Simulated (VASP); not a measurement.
# Al5As (P-62m) in VASP: relaxation of cell and atoms with PBE

Aim: the relaxation of cell and atoms of Al5As with PBE.

All numbers are computed with VASP 6.6.1; they aren't measurements. Logs are shortened: lines on timing, memory, paths and dates and some standing lists are left out, and cuts for length are marked.

### 1 The cell of the first run

Symmetry: P-62m, No. 189, hexagonal system. The conventional cell has a = 5.514 Å, b = 5.514 Å, c = 3.796 Å, α = 90.00°, β = 90.00°, γ = 120.00°. Within 2.5 Å of Al (site symmetry m2m) lie 4 Al at 1.89 to 2.30 Å and 2 As at 2.19 Å. Within 3.0 Å of Al (site symmetry -6) lie 3 Al at 2.30 Å. Within 2.9 Å of As (site symmetry -62m) lie 6 Al at 2.19 Å.

The cell was generated, and may not be a known phase.

### 2 Relaxation of cell and atoms, PBE

File INCAR:

```
PREC = Accurate
ENCUT = 500
EDIFF = 1E-7
ISMEAR = 0
SIGMA = 0.2
LREAL = False
LASPH = True
NELM = 120
ALGO = Normal
ISIF = 3
LWAVE = False
LCHARG = False
GGA = PE
IBRION = 2
NSW = 36
EDIFFG = -0.08
GGA_COMPAT = False
NELMIN = 4
```

File KPOINTS:

```
regular mesh
0
Gamma
  4 4 4
```

File POSCAR:

```
Al5As
1.0
    5.5137856300      0.0000000000      0.0000000000
   -2.7568928100      4.7750784200      0.0000000000
    0.0000000000      0.0000000000      3.7955126800
Al As
5 1
Direct
    0.8020270800      0.0000000000      0.5000000000
    0.0000000000      0.8020270800      0.5000000000
    0.1979729200      0.1979729200      0.5000000000
    0.3333333300      0.6666666700      0.5000000000
    0.6666666700      0.3333333300      0.5000000000
    0.0000000000      0.0000000000      0.0000000000
```

Potentials or basis: VASP PAW PBE potentials, release 64 (Al, As).

Command:

```console
$ cat potpaw_PBE.64/Al/POTCAR potpaw_PBE.64/As/POTCAR > POTCAR
$ mpirun -np 1 vasp_std > vasp.out
```

OUTCAR:

```text
PREC = Accurate
   ENCUT = 500
   EDIFF = 1E-7
   ISMEAR = 0
   LREAL = False
   LASPH = True
   NELM = 120
   ISIF = 3
   GGA = PE
   IBRION = 2
   NSW = 36
   EDIFFG = -0.08
   NELMIN = 4

 ion  position               nearest neighbor table
   1  0.802  0.000  0.500-   2 1.89   3 1.89   6 2.19   6 2.19   5 2.30   4 2.30
   2  0.000  0.802  0.500-   3 1.89   1 1.89   6 2.19   6 2.19   4 2.30   5 2.30
   3  0.198  0.198  0.500-   2 1.89   1 1.89   6 2.19   6 2.19   4 2.30   5 2.30
   4  0.333  0.667  0.500-   2 2.30   1 2.30   3 2.30   5 3.18   5 3.18   5 3.18
   5  0.667  0.333  0.500-   1 2.30   2 2.30   3 2.30   4 3.18   4 3.18   4 3.18
   6  0.000  0.000  0.000-   2 2.19   2 2.19   3 2.19   3 2.19   1 2.19   1 2.19

  LATTYP: Found a hexagonal cell.
 ALAT       =     5.5137856300
 C/A-ratio  =     0.6883678356

  Lattice vectors:

 A1 = (   5.5137856300,   0.0000000000,   0.0000000000)
 A2 = (  -2.7568928100,   4.7750784200,   0.0000000000)
 A3 = (   0.0000000000,   0.0000000000,   3.7955126800)

Analysis of symmetry for initial positions (statically):
=====================================================================
 Subroutine PRICEL returns:
 Original cell was already a primitive cell.

 Routine SETGRP: Setting up the symmetry group for a
 hexagonal supercell.

 Subroutine GETGRP returns: Found 12 space group operations
 (whereof 12 operations were pure point group operations)
 out of a pool of 24 trial point group operations.

The static configuration has the point symmetry D_3h.

Analysis of symmetry for dynamics (positions and initial velocities):
=====================================================================
 Subroutine PRICEL returns:
 Original cell was already a primitive cell.

 Routine SETGRP: Setting up the symmetry group for a
 hexagonal supercell.

 Subroutine GETGRP returns: Found 12 space group operations
 (whereof 12 operations were pure point group operations)
 out of a pool of 24 trial point group operations.

The dynamic configuration has the point symmetry D_3h.

 Subroutine INISYM returns: Found 12 space group operations
 (whereof 12 operations are pure point group operations),
 and found     1 'primitive' translations

----------------------------------------------------------------------------------------

                                     Primitive cell

  volume of cell :      99.9311

  direct lattice vectors                    reciprocal lattice vectors
     5.513785630  0.000000000  0.000000000     0.181363598  0.104710322  0.000000000
    -2.756892810  4.775078420  0.000000000     0.000000000  0.209420644  0.000000000
     0.000000000  0.000000000  3.795512680     0.000000000  0.000000000  0.263469018

  length of vectors
     5.513785630  5.513785622  3.795512680     0.209420644  0.209420644  0.263469018

  position of ions in fractional coordinates (direct lattice)
     0.802027080  0.000000000  0.500000000
     0.000000000  0.802027080  0.500000000
     0.197972920  0.197972920  0.500000000
     0.333333330  0.666666670  0.500000000
     0.666666670  0.333333330  0.500000000
     0.000000000  0.000000000  0.000000000

  ion indices of the primitive-cell ions
   primitive index   ion index
                 1           1
                 2           2
                 3           3
                 4           4
                 5           5
                 6           6

----------------------------------------------------------------------------------------

 KPOINTS: regular mesh

Automatic generation of k-mesh.
 Grid dimensions read from file:
 generate k-points for:    4    4    4

 Generating k-lattice:

  Cartesian coordinates                     Fractional coordinates (reciprocal lattice)
     0.045340899  0.026177581  0.000000000     0.250000000  0.000000000  0.000000000
     0.000000000  0.052355161  0.000000000     0.000000000  0.250000000  0.000000000
     0.000000000  0.000000000  0.065867255     0.000000000  0.000000000  0.250000000

  Length of vectors
     0.052355161  0.052355161  0.065867255

  Shift w.r.t. Gamma in fractional coordinates (k-lattice)
     0.000000000  0.000000000  0.000000000

 Subroutine IBZKPT returns following result:
 ===========================================

 Found     12 irreducible k-points:

 Following reciprocal coordinates:
            Coordinates               Weight
  0.000000  0.000000  0.000000      1.000000
  0.250000  0.000000  0.000000      6.000000
  0.500000  0.000000  0.000000      3.000000
  0.250000  0.250000  0.000000      6.000000
  0.000000  0.000000  0.250000      2.000000
  0.250000  0.000000  0.250000     12.000000
  0.500000  0.000000  0.250000      6.000000
  0.250000  0.250000  0.250000     12.000000
  0.000000  0.000000  0.500000      1.000000
  0.250000  0.000000  0.500000      6.000000
  0.500000  0.000000  0.500000      3.000000
  0.250000  0.250000  0.500000      6.000000
   k-points           NKPTS =     12   k-points in BZ     NKDIM =     12   number of bands    NBANDS=     14
   number of dos      NEDOS =    301   number of ions     NIONS =      6
   total plane-waves  NPLWV =  44800
   dimension x,y,z NGX =    40 NGY =   40 NGZ =   28
   dimension x,y,z NGXF=    80 NGYF=   80 NGZF=   56
   ions per type =               5   1
   NGX,Y,Z   is equivalent  to a cutoff of  12.06, 12.06, 12.26 a.u.
   NGXF,Y,Z  is equivalent  to a cutoff of  24.12, 24.12, 24.53 a.u.
 SYSTEM =  unknown system
   PREC   = accura    normal or accurate (medium, high low for compatibility)
   ISTART =      0    job   : 0-new  1-cont  2-samecut
   ICHARG =      2    charge: 1-file 2-atom 10-const
   ISPIN  =      1    spin polarized calculation?
   LNONCOLLINEAR =      F non collinear calculations
   LSORBIT =      F    spin-orbit coupling
   LASPH  =      T    aspherical Exc in radial PAW
   ENCUT  =  500.0 eV  36.75 Ry    6.06 a.u.  10.05 10.05  6.92*2*pi/ulx,y,z
   NELM   =    120;   NELMIN=  4; NELMDL= -5     # of ELM steps
   EDIFF  = 0.1E-06   stopping-criterion for ELM
   LREAL  =      F    real-space projection
   EDIFFG = -.8E-01   stopping-criterion for IOM
   NSW    =     36    number of steps for IOM
   IBRION =      2    ionic relax: 0-MD 1-quasi-New 2-CG
   NFREE  =      1    steps in history (QN), initial steepest desc. (CG)
   ISIF   =      3    stress and relaxation
   ISYM   =      2    0-nonsym 1-usesym 2-fastsym
   POTIM  = 0.5000    time-step for ionic-motion
   TEBEG  =    0.0;   TEEND  =   0.0 temperature during run
   PSTRESS=    0.0 pullay stress
   NELECT =      20.0000    total number of electrons
   NUPDOWN=      -1.0000    fix difference up-down
   EMIN   =  10.00;   EMAX   =-10.00  energy-range for DOS
   EFERMI =   0.00;   METHOD = LEGACY
   ISMEAR =     0;   SIGMA  =   0.20  broadening in eV -4-tet -1-fermi 0-gaus
   EFERMI_NEDOS =   21; number of points for ismear=-14 and -15
   IALGO  =     38    algorithm
   IMIX   =      4    mixing-type and parameters
     AMIX     =   0.40;   BMIX     =  1.00
     AMIX_MAG =   1.60;   BMIX_MAG =  1.00
  volume/ion in A,a.u.               =      16.66       112.39
  Fermi-wavevector in a.u.,A,eV,Ry     =   0.957601  1.809603 12.476536  0.917000
  Thomas-Fermi vector in A             =   2.086633
   LORBIT       =      0    0 simple, 1 ext, 2 COOP (PROOUT), +10 PAW based schemes
   GGA     = PE    functional components
   LHFCALC =     F    Hartree Fock is set to
   AEXX    =    0.0000 exact exchange contribution
   IVDW    =     0    specifies the selected vdW correction
   LEPSILON=     F    determine dielectric tensor
   LRPA    =     F    only Hartree local field effects (RPA)
 conjugate gradient relaxation of ions
 non-spin polarized calculation
 Gauss-broadening in eV      SIGMA  =   0.20
  energy-cutoff  :      500.00
  volume of cell :       99.93
 maximum number of plane-waves:      2552
   NGX = 21   NGY = 21   NGZ = 13

--------------------------------------- Ionic step        1  -------------------------------------------

 number of electron      20.0000002 magnetization

 Free energy of the ion-electron system (eV)
  ---------------------------------------------------
  ext. energy  EPLUGINS =         0.00000000
  ---------------------------------------------------
  free energy    TOTEN  =        -5.93487952 eV

  energy without entropy =       -5.85624196  energy(sigma->0) =       -5.89556074

------------------------ aborting loop because EDIFF is reached ----------------------------------------

  FORCE on cell =-STRESS in cart. coord.  units (eV):
  Direction    XX          YY          ZZ          XY          YZ          ZX
  --------------------------------------------------------------------------------------
  -------------------------------------------------------------------------------------
  Total       54.3002023     54.3002022     29.1948412      0.0000001      0.0000000      0.0000000
  in kB      870.5850360    870.5850336    468.0754547      0.0000009      0.0000000      0.0000000
  external PRESSURE =     736.4151748 kB  Pullay stress =       0.0000000 kB
[... 101 lines left out ...]
  FREE ENERGIE OF THE ION-ELECTRON SYSTEM (eV)
  ---------------------------------------------------
  free  energy   TOTEN  =       -16.2897323398 eV

  energy  without entropy=      -16.1886536605  energy(sigma->0) =      -16.23919300

 E-fermi :   4.1839     XC(G=0):  -8.6635

 val. band max:        4.0699928440   @ k =   0.2500   0.2500   0.2500
 cond. band min:       4.3129888096   @ k =   0.0000   0.0000   0.0000
 fundamental gap:      0.2429959656
 Fermi energy:         4.1839060667

 k-point     1 :       0.0000    0.0000    0.0000
  band No.  band energies     occupation
      1      -9.3950      2.00000
      2      -2.9211      2.00000
      3      -2.7898      2.00000
      4      -2.7898      2.00000
      5      -1.0010      2.00000
      6       0.6152      2.00000
      7       0.6152      2.00000
      8       3.6386      1.99988
      9       3.6386      1.99988
     10       4.3130      0.36137
     11       4.4198      0.09526
     12       6.9932      0.00000
     13       6.9932      0.00000
     14       8.0671      0.00000
[... 171 lines left out ...]
 k-point    12 :       0.2500    0.2500    0.5000
  band No.  band energies     occupation
      1      -7.0685      2.00000
      2      -3.6217      2.00000
      3      -0.2402      2.00000
      4       0.0331      2.00000
      5       0.1388      2.00000
      6       0.2330      2.00000
      7       2.1615      2.00000
      8       2.5370      2.00000
      9       2.8862      2.00000
     10       3.1184      2.00000
     11       3.8597      1.97813
     12       4.6070      0.00278
     13       5.0684      0.00000
     14       5.3425      0.00000

[... ionic steps 4 to 25 ...]

--------------------------------------- Ionic step       26  -------------------------------------------

 number of electron      19.9999998 magnetization

------------------------ aborting loop because EDIFF is reached ----------------------------------------

  FORCE on cell =-STRESS in cart. coord.  units (eV):
  Direction    XX          YY          ZZ          XY          YZ          ZX
  --------------------------------------------------------------------------------------
  -------------------------------------------------------------------------------------
  Total       -0.5004482     -0.5004482     -1.3094087     -0.0000000      0.0000000      0.0000000
  in kB       -5.6772234     -5.6772234    -14.8542966     -0.0000000      0.0000000      0.0000000
  external PRESSURE =      -8.7362478 kB  Pullay stress =       0.0000000 kB
[... 65 lines left out ...]
  energy  without entropy=      -22.0490542915  energy(sigma->0) =      -22.06636169

--------------------------------------- Ionic step       28  -------------------------------------------

 number of electron      19.9999997 magnetization

 Free energy of the ion-electron system (eV)
  ---------------------------------------------------
  ext. energy  EPLUGINS =         0.00000000
  ---------------------------------------------------
  free energy    TOTEN  =       -22.08624532 eV

  energy without entropy =      -22.05330591  energy(sigma->0) =      -22.06977562

 E-fermi :   4.6777     XC(G=0):  -8.8658

 val. band max:        4.6665287106   @ k =   0.5000   0.0000   0.0000
 cond. band min:       4.7010629089   @ k =   0.2500   0.2500   0.5000
 fundamental gap:      0.0345341982
 Fermi energy:         4.6776591414

 k-point     1 :       0.0000    0.0000    0.0000
  band No.  band energies     occupation
      1      -8.4602      2.00000
      2      -3.2408      2.00000
      3      -2.4528      2.00000
      4      -2.4528      2.00000
      5      -1.3790      2.00000
      6       0.5803      2.00000
      7       0.5803      2.00000
      8       3.5337      2.00000
      9       3.5337      2.00000
     10       4.1275      1.99990
     11       6.8928      0.00000
     12       6.8928      0.00000
     13       7.8611      0.00000
     14       8.9394      0.00000
[... 218 lines left out ...]
  FREE ENERGIE OF THE ION-ELECTRON SYSTEM (eV)
  ---------------------------------------------------
  free  energy   TOTEN  =       -22.0862453192 eV

  energy  without entropy=      -22.0533059127  energy(sigma->0) =      -22.06977562

 reached required accuracy - stopping structural energy minimisation
```

Run time: 4.4 min. Hardware: 1 thread of Intel Xeon 8481C, shared host; peak memory 0.21 GiB.

Results:

- Free energy: -22.0862 eV
- Relaxed volume: 23.10 Å³/atom
- Relaxed cell: a = 7.462 Å, b = 7.462 Å, c = 2.874 Å, α = 90.00°, β = 90.00°, γ = 120.00°
- Space group after relaxing (to 0.1 Å): P-62m (No. 189)
- Energy gained by relaxing: 2691.9 meV/atom
- Ionic steps: 28
- Pressure after relaxing: 0.0 GPa
- Largest force after relaxing: 0.007 eV/Å
- Band gap on the k mesh: zero (bands 10 and 11 overlap by 1.06 eV)

Forces in eV/Å, atoms in the order of the input:
```
Al   0.007  0.000  0.000
Al  -0.004  0.006  0.000
Al  -0.004 -0.006  0.000
Al   0.000  0.000  0.000
Al   0.000  0.000  0.000
As   0.000  0.000  0.000
```

Stress tensor (GPa, compression positive):
```
 0.24  0.00  0.00
 0.00  0.24  0.00
 0.00  0.00 -0.37
```

Step by step:
```csv
step,energy change (eV),largest force (eV/Å),pressure (GPa),volume (Å³)
1,0.0000,18.2392,73.64,99.93
2,-9.9166,1.0127,-3.16,254.65
3,-10.3549,1.2655,-2.89,240.86
4,-10.7583,1.5228,-2.58,228.79
5,-12.6421,3.1546,5.89,155.81
6,-14.2257,0.7671,-4.40,180.44
7,-14.2254,0.8399,-4.10,179.11
8,-14.7871,0.4399,-2.91,165.15
9,-15.0861,0.1803,-0.41,152.22
10,-15.1023,0.4509,0.74,148.18
11,-15.1027,0.3833,0.45,149.13
12,-15.1666,0.4105,0.14,148.87
13,-15.2201,0.4844,-0.21,148.23
14,-15.2416,0.7628,-0.40,147.87
15,-15.3778,1.4177,-0.95,146.98
16,-15.7223,1.4768,-0.72,144.55
17,-15.7242,1.4220,-0.14,143.38
18,-15.7366,1.4561,-0.50,143.97
19,-15.7664,1.3571,-0.43,143.72
20,-15.7897,1.1639,-0.21,143.21
21,-15.8392,1.0812,-0.35,143.07
22,-15.9658,0.8319,-0.70,142.65
23,-16.1191,0.3282,-0.99,141.77
24,-15.9800,0.7300,0.02,139.84
25,-16.1420,0.0672,-0.89,141.27
26,-16.1421,0.0441,-0.87,141.23
27,-16.1488,0.0195,-0.44,139.93
28,-16.1514,0.0074,0.03,138.60
```

Final structure:
```yaml
crystal:
  lattice:
    - [7.46216, 0.00000, 0.00000]
    - [-3.73108, 6.46242, 0.00000]
    - [0.00000, 0.00000, 2.87421]
  atoms:
    - { symbol: Al, position: [0.70003, 0.00000, 0.50000] }
    - { symbol: Al, position: [0.00000, 0.70003, 0.50000] }
    - { symbol: Al, position: [0.29997, 0.29997, 0.50000] }
    - { symbol: Al, position: [0.33333, 0.66667, 0.50000] }
    - { symbol: Al, position: [0.66667, 0.33333, 0.50000] }
    - { symbol: As, position: [0.00000, 0.00000, 0.00000] }
```

Caveat: the k points lie up to 0.55 Å⁻¹ apart in the final cell, too coarse for converged energies and pressures of a metal; the volume moved by over 15 % at a fixed basis, so the end points are rough.

The gap in the log of VASP goes by the Fermi energy; the results here count the filled bands.